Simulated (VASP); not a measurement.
# PtSe2 in VASP: single point with HSE06

Aim: the single point of PtSe2 with HSE06.

Everything below comes from runs of VASP 6.6.1. Logs are shortened: lines on timing, memory, paths and dates and some standing lists are left out, and cuts for length are marked.

### Step 1. The cell of the first run

The cell holds a slab with vacuum, 3 atoms: a = 3.639 Å, b = 3.639 Å, c = 22.220 Å, α = 90.00°, β = 90.00°, γ = 120.00°.

### Step 2. Single point, HSE06

File POSCAR:

```
PtSe2
1.0
    3.6389080507      0.0000000000      0.0000000000
   -1.8194540253      3.1513868139      0.0000000000
    0.0000000000      0.0000000000     22.2200000000
Se Pt
2 1
Direct
    0.3333333333      0.6666666667      0.3388829241
    0.6666666667      0.3333333333      0.4616575740
    0.0000000000      0.0000000000      0.4004598001
```

File INCAR.step1:

```
  PREC = Accurate
  ENCUT = 400
  EDIFF = 1E-5
  ISMEAR = 0
  SIGMA = 0.04
  LREAL = F
  LASPH = T
  NELM = 120
  ALGO = Normal
  ISIF = 2
  LWAVE = T
  LCHARG = F
  LDIPOL = T
  IDIPOL = 3
  DIPOL = 0.5 0.5 0.400
  GGA = PE
  NBANDS = 18
  GGA_COMPAT = F
  NELMDL = -8
```

File INCAR.step2:

```
  PREC = Accurate
  ENCUT = 400
  EDIFF = 1E-6
  ISMEAR = 0
  SIGMA = 0.04
  LREAL = F
  LASPH = T
  NELM = 120
  ALGO = Normal
  ISIF = 2
  LWAVE = F
  LCHARG = F
  LDIPOL = T
  IDIPOL = 3
  DIPOL = 0.5 0.5 0.400
  GGA = PE
  LHFCALC = T
  HFSCREEN = 0.2079
  PRECFOCK = Normal
  ISTART = 1
  NBANDS = 18
  GGA_COMPAT = F
```

File KPOINTS:

```
regular mesh
0
Gamma
  6 6 1
```

Potentials or basis: VASP PAW PBE potentials, release 64 (Se, Pt).

The run is started by

```console
cat potpaw_PBE.64/Se/POTCAR potpaw_PBE.64/Pt/POTCAR > POTCAR
cp INCAR.step1 INCAR
mpirun -np 1 vasp_std > vasp.out
cp INCAR.step2 INCAR
mpirun -np 1 vasp_std > vasp.out
```

OUTCAR:

```text
PREC = Accurate
   ENCUT = 400
   EDIFF = 1E-6
   ISMEAR = 0
   LREAL = F
   LASPH = T
   NELM = 120
   ISIF = 2
   GGA = PE
   LHFCALC = T
   HFSCREEN = 0.2079
   PRECFOCK = Normal
   ISTART = 1

 ion  position               nearest neighbor table
   1  0.333  0.667  0.339-   3 2.51   3 2.51   3 2.51
   2  0.667  0.333  0.462-   3 2.50   3 2.50   3 2.50
   3  0.000  0.000  0.400-   2 2.50   2 2.50   2 2.50   1 2.51   1 2.51   1 2.51

  LATTYP: Found a hexagonal cell.
 ALAT       =     3.6389080507
 C/A-ratio  =     6.1062273876

  Lattice vectors:

 A1 = (   3.6389080507,   0.0000000000,   0.0000000000)
 A2 = (  -1.8194540253,   3.1513868139,   0.0000000000)
 A3 = (   0.0000000000,   0.0000000000,  22.2200000000)

Analysis of symmetry for initial positions (statically):
=====================================================================
 Subroutine PRICEL returns:
 Original cell was already a primitive cell.

 Routine SETGRP: Setting up the symmetry group for a
 hexagonal supercell.

 Subroutine GETGRP returns: Found  6 space group operations
 (whereof  6 operations were pure point group operations)
 out of a pool of 24 trial point group operations.

The static configuration has the point symmetry C_3v.

Analysis of symmetry for dynamics (positions and initial velocities):
=====================================================================
 Subroutine PRICEL returns:
 Original cell was already a primitive cell.

 Routine SETGRP: Setting up the symmetry group for a
 hexagonal supercell.

 Subroutine GETGRP returns: Found  6 space group operations
 (whereof  6 operations were pure point group operations)
 out of a pool of 24 trial point group operations.

The dynamic configuration has the point symmetry C_3v.

 Subroutine INISYM returns: Found  6 space group operations
 (whereof  6 operations are pure point group operations),
 and found     1 'primitive' translations

----------------------------------------------------------------------------------------

                                     Primitive cell

  volume of cell :     254.8102

  direct lattice vectors                    reciprocal lattice vectors
     3.638908051  0.000000000  0.000000000     0.274807713  0.158660307  0.000000000
    -1.819454025  3.151386814  0.000000000     0.000000000  0.317320614  0.000000000
     0.000000000  0.000000000 22.220000000     0.000000000  0.000000000  0.045004500

  length of vectors
     3.638908051  3.638908051 22.220000000     0.317320614  0.317320614  0.045004500

  position of ions in fractional coordinates (direct lattice)
     0.333333333  0.666666667  0.338882924
     0.666666667  0.333333333  0.461657574
     0.000000000  0.000000000  0.400459800

  ion indices of the primitive-cell ions
   primitive index   ion index
                 1           1
                 2           2
                 3           3

----------------------------------------------------------------------------------------

 KPOINTS: regular mesh

Automatic generation of k-mesh.
 Grid dimensions read from file:
 generate k-points for:    6    6    1

 Generating k-lattice:

  Cartesian coordinates                     Fractional coordinates (reciprocal lattice)
     0.045801286  0.026443385  0.000000000     0.166666667  0.000000000  0.000000000
     0.000000000  0.052886769  0.000000000     0.000000000  0.166666667  0.000000000
     0.000000000  0.000000000  0.045004500     0.000000000  0.000000000  1.000000000

  Length of vectors
     0.052886769  0.052886769  0.045004500

  Shift w.r.t. Gamma in fractional coordinates (k-lattice)
     0.000000000  0.000000000  0.000000000

 Subroutine IBZKPT returns following result:
 ===========================================

 Found      7 irreducible k-points:

 Following reciprocal coordinates:
            Coordinates               Weight
  0.000000  0.000000  0.000000      1.000000
  0.166667  0.000000  0.000000      6.000000
  0.333333  0.000000  0.000000      6.000000
  0.500000 -0.000000  0.000000      3.000000
  0.166667  0.166667  0.000000      6.000000
  0.333333  0.166667  0.000000     12.000000
  0.333333  0.333333  0.000000      2.000000
   k-points           NKPTS =      7   k-points in BZ     NKDIM =     36   number of bands    NBANDS=     18
   number of dos      NEDOS =    301   number of ions     NIONS =      3
   total plane-waves  NPLWV =  86400
   dimension x,y,z NGX =    24 NGY =   24 NGZ =  150
   dimension x,y,z NGXF=    48 NGYF=   48 NGZF=  300
   ions per type =               2   1
   NGX,Y,Z   is equivalent  to a cutoff of  10.96, 10.96, 11.22 a.u.
   NGXF,Y,Z  is equivalent  to a cutoff of  21.93, 21.93, 22.45 a.u.
 SYSTEM =  unknown system
   PREC   = accura    normal or accurate (medium, high low for compatibility)
   ISTART =      1    job   : 0-new  1-cont  2-samecut
   ICHARG =      0    charge: 1-file 2-atom 10-const
   ISPIN  =      1    spin polarized calculation?
   LNONCOLLINEAR =      F non collinear calculations
   LSORBIT =      F    spin-orbit coupling
   LASPH  =      T    aspherical Exc in radial PAW
   ENCUT  =  400.0 eV  29.40 Ry    5.42 a.u.   5.93  5.93 36.24*2*pi/ulx,y,z
   NELM   =    120;   NELMIN=  2; NELMDL=  0     # of ELM steps
   EDIFF  = 0.1E-05   stopping-criterion for ELM
   LREAL  =      F    real-space projection
   EDIFFG = 0.1E-04   stopping-criterion for IOM
   NSW    =      0    number of steps for IOM
   IBRION =     -1    ionic relax: 0-MD 1-quasi-New 2-CG
   NFREE  =      0    steps in history (QN), initial steepest desc. (CG)
   ISIF   =      2    stress and relaxation
   ISYM   =      3    0-nonsym 1-usesym 2-fastsym
   POTIM  = 0.5000    time-step for ionic-motion
   TEBEG  =    0.0;   TEEND  =   0.0 temperature during run
   PSTRESS=    0.0 pullay stress
   NELECT =      22.0000    total number of electrons
   NUPDOWN=      -1.0000    fix difference up-down
   EMIN   =  10.00;   EMAX   =-10.00  energy-range for DOS
   EFERMI =   0.00;   METHOD = LEGACY
   ISMEAR =     0;   SIGMA  =   0.04  broadening in eV -4-tet -1-fermi 0-gaus
   EFERMI_NEDOS =   21; number of points for ismear=-14 and -15
   IALGO  =     38    algorithm
   IMIX   =      1    mixing-type and parameters
     AMIX     =   0.40;   BMIX     =  1.00
     AMIX_MAG =   1.60;   BMIX_MAG =  1.00
  volume/ion in A,a.u.               =      84.94       573.18
  Fermi-wavevector in a.u.,A,eV,Ry     =   0.723564  1.367337  7.123255  0.523544
  Thomas-Fermi vector in A             =   1.813812
   LORBIT       =      0    0 simple, 1 ext, 2 COOP (PROOUT), +10 PAW based schemes
   GGA     = PE    functional components
   LHFCALC =     T    Hartree Fock is set to
   PRECFOCK=normal    Normal, Fast or Accurate (Low or Medium for compatibility)
   ENCUT4O =  -1.0   cutoff for four orbital integrals eV
   NKREDX  =     1    reduce k-point grid by
   NKREDY  =     1    reduce k-point grid by
   NKREDZ  =     1    reduce k-point grid by
   AEXX    =    0.2500 exact exchange contribution
   HFSCREEN=    0.2079 screening length (either q_TF or 0.3 A-1)
   HFSCREENC=   0.2079 screening length for correlation (either q_TF or 0.3 A-1)
   ENCUTFOCK=  -1.0 apply spherical cutoff to Coloumb kernel
   IVDW    =     0    specifies the selected vdW correction
   LEPSILON=     F    determine dielectric tensor
   LRPA    =     F    only Hartree local field effects (RPA)
 non-spin polarized calculation
 Gauss-broadening in eV      SIGMA  =   0.04
  energy-cutoff  :      400.00
  volume of cell :      254.81
 maximum number of plane-waves:      4680
 NGX is ok and might be reduce to    24
  NGX = 18; NGY = 18; NGZ =112

 number of electron      22.0000002 magnetization

 dipolmoment           0.000000      0.000000     -0.001615 electrons x Angstroem

 Free energy of the ion-electron system (eV)
  ---------------------------------------------------
  ext. energy  EPLUGINS =         0.00000000
  ---------------------------------------------------
  free energy    TOTEN  =       -17.25134480 eV

  energy without entropy =      -17.25134480  energy(sigma->0) =      -17.25134480

 E-fermi :  -3.0809     XC(G=0):  -2.6393

 val. band max:       -3.3138439542   @ k =   0.0000   0.0000   0.0000
 cond. band min:      -1.2352208461   @ k =   0.1667   0.0000   0.0000
 fundamental gap:      2.0786231081
 Fermi energy:        -3.0808663137

 k-point     1 :       0.0000    0.0000    0.0000
  band No.  band energies     occupation
      1     -18.9964      2.00000
      2     -17.0973      2.00000
      3      -9.6126      2.00000
      4      -9.1669      2.00000
      5      -9.1669      2.00000
      6      -7.2000      2.00000
[... 10 lines left out ...]
     17       3.0223      0.00000
     18       3.7379      0.00000

 k-point     2 :       0.1667    0.0000    0.0000
  band No.  band energies     occupation
      1     -18.6547      2.00000
      2     -17.0892      2.00000
      3      -9.3477      2.00000
      4      -9.2027      2.00000
      5      -8.9650      2.00000
      6      -7.6086      2.00000
[... 10 lines left out ...]
     17       4.0231      0.00000
     18       4.0691      0.00000

 k-point     3 :       0.3333    0.0000    0.0000
  band No.  band energies     occupation
      1     -17.8353      2.00000
      2     -17.0768      2.00000
      3      -9.6863      2.00000
      4      -8.7371      2.00000
      5      -8.7145      2.00000
      6      -8.2609      2.00000
[... 10 lines left out ...]
     17       4.4217      0.00000
     18       4.7109      0.00000

 k-point     4 :       0.5000   -0.0000    0.0000
  band No.  band energies     occupation
      1     -17.3459      2.00000
      2     -17.0359      2.00000
      3     -10.4809      2.00000
      4      -8.7689      2.00000
      5      -8.3351      2.00000
      6      -7.8149      2.00000
[... 10 lines left out ...]
     17       5.5090      0.00000
     18       5.9470      0.00000

 k-point     5 :       0.1667    0.1667    0.0000
  band No.  band energies     occupation
      1     -18.0632      2.00000
      2     -17.0820      2.00000
      3      -9.2715      2.00000
      4      -8.9807      2.00000
      5      -8.7413      2.00000
      6      -7.9706      2.00000
[... 10 lines left out ...]
     17       4.2097      0.00000
     18       4.7260      0.00000

 k-point     6 :       0.3333    0.1667    0.0000
  band No.  band energies     occupation
      1     -17.3372      2.00000
      2     -17.0654      2.00000
      3      -9.9466      2.00000
      4      -9.0400      2.00000
      5      -8.3388      2.00000
      6      -7.8559      2.00000
[... 10 lines left out ...]
     17       5.5388      0.00000
     18       5.7971      0.00000

 k-point     7 :       0.3333    0.3333    0.0000
  band No.  band energies     occupation
      1     -17.0728      2.00000
      2     -17.0501      2.00000
      3      -9.3706      2.00000
      4      -9.1818      2.00000
      5      -9.1680      2.00000
      6      -7.5538      2.00000
[... 10 lines left out ...]
     17       6.1644      0.00000
     18       6.7751      0.00000

------------------------ aborting loop because EDIFF is reached ----------------------------------------

 vacuum level on the upper side and lower side of the slab       (xc-potential included)        -0.114        -0.133

  FORCE on cell =-STRESS in cart. coord.  units (eV):
  Direction    XX          YY          ZZ          XY          YZ          ZX
  --------------------------------------------------------------------------------------
  -------------------------------------------------------------------------------------
  Total        0.2404974      0.2404974     -1.1966052      0.0000000      0.0000000     -0.0000000
  in kB        1.5121823      1.5121823     -7.5239279      0.0000000      0.0000000     -0.0000000
  external PRESSURE =      -1.4998544 kB  Pullay stress =       0.0000000 kB

 VOLUME and BASIS-vectors are now :
 -----------------------------------------------------------------------------
  energy-cutoff  :      400.00
  volume of cell :      254.81
      direct lattice vectors                 reciprocal lattice vectors
     3.638908051  0.000000000  0.000000000     0.274807713  0.158660307  0.000000000
    -1.819454025  3.151386814  0.000000000     0.000000000  0.317320614  0.000000000
     0.000000000  0.000000000 22.220000000     0.000000000  0.000000000  0.045004500

 POSITION                                       TOTAL-FORCE (eV/Angst)
 -----------------------------------------------------------------------------------
     -0.00000      2.10092      7.52998         0.000000      0.000000      0.467850
      1.81945      1.05046     10.25803        -0.000000     -0.000000     -0.390623
      0.00000      0.00000      8.89822         0.000000      0.000000     -0.077227
 -----------------------------------------------------------------------------------
    total drift:                               -0.000000      0.000000     -0.000014

  FREE ENERGIE OF THE ION-ELECTRON SYSTEM (eV)
  ---------------------------------------------------
  free  energy   TOTEN  =       -17.2513448028 eV

  energy  without entropy=      -17.2513448028  energy(sigma->0) =      -17.25134480

 vacuum level on the upper side and lower side of the slab         2.524         2.503
```

Wall time 7.8 min (1 thread of Oxide Virtual Turin-like, shared host); peak memory 0.39 GiB.

Results:

| Property | Result |
| --- | --- |
| Free energy | -17.2513 eV |
| Largest force | 0.468 eV/Å |
| Band gap on the k mesh | 2.08 eV (least direct gap 2.23 eV) |

Forces in eV/Å, atoms in the order of the input:
```
Se   0.000  0.000  0.468
Se   0.000  0.000 -0.391
Pt   0.000  0.000 -0.077
```

Caveat: the PAW data sets were made with another functional, which shifts forces and pressure a little; spin-orbit coupling is left out, which moves the levels of the heavy elements.
